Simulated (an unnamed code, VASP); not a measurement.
B3C2Br: VASP beside the unnamed code

```xyz
6
Lattice="2.7360 0.0000 0.0000 -1.3680 2.3695 0.0000 0.0000 0.0000 10.9425" Properties=species:S:1:pos:R:3 pbc="T T T"
B     1.3680    0.7898    3.9236
B     0.0000    1.5796    7.0189
B     0.0000    0.0000    5.4712
C     1.3680    0.7898    6.9676
C     0.0000    1.5796    3.9749
Br    0.0000    0.0000    0.0000
```

Change from the starting cell: species swapped into the Li3LaBi2 type (P-3m1, No. 164).

Alike in both runs: task relaxation of cell and atoms; functional PBE; k mesh 18 × 18 × 4; occupations gaussian, width 0.1 eV; no spin polarisation.

```csv
,VASP,unnamed code
version,VASP 6.6.1,unnamed code
potentials or method,"VASP PAW PBE potentials, release 64 (B, C, Br)","scalar-relativistic, plane waves, PAW"
plane-wave cutoff (eV),600,420
valence electrons in the cell,24,24
```

The unnamed code gave:

| Item | Value |
| --- | --- |
| gap on the k mesh at the Fermi level, each at its own relaxed structure (eV) | none |
| relaxed volume (Å³/atom) | 12.52 |
| relaxed length of the cell vector where the two differ most in proportion (Å) | 11.554 |

Question: What did VASP give for the same quantities?

Answer: gap on the k mesh at the Fermi level, each at its own relaxed structure (eV): none; relaxed volume (Å³/atom): 12.20; relaxed length of the cell vector where the two differ most in proportion (Å): 11.253.

A gap of «none» marks a metal or a gap that the smearing closes.

Run times:

|  | VASP | unnamed code |
| --- | --- | --- |
| wall time | not given | 114 s |
| run on | 1 core | 1 thread |
| processor | Intel Xeon 6975P-C (Granite Rapids) | Arm Neoverse V2 |
| launch command | `mpirun -np 1 vasp_std > vasp.out` | `dft run input.yaml --threads 1 --pin off --max-ram 2560MiB --backend cpu --events-out ev --progress --plain --runs-dir out` |

Each time is that of a single run on a host shared with other jobs, which can slow it. The unnamed code's time covers its whole relaxation, of 13 steps. The unnamed code was a development build.
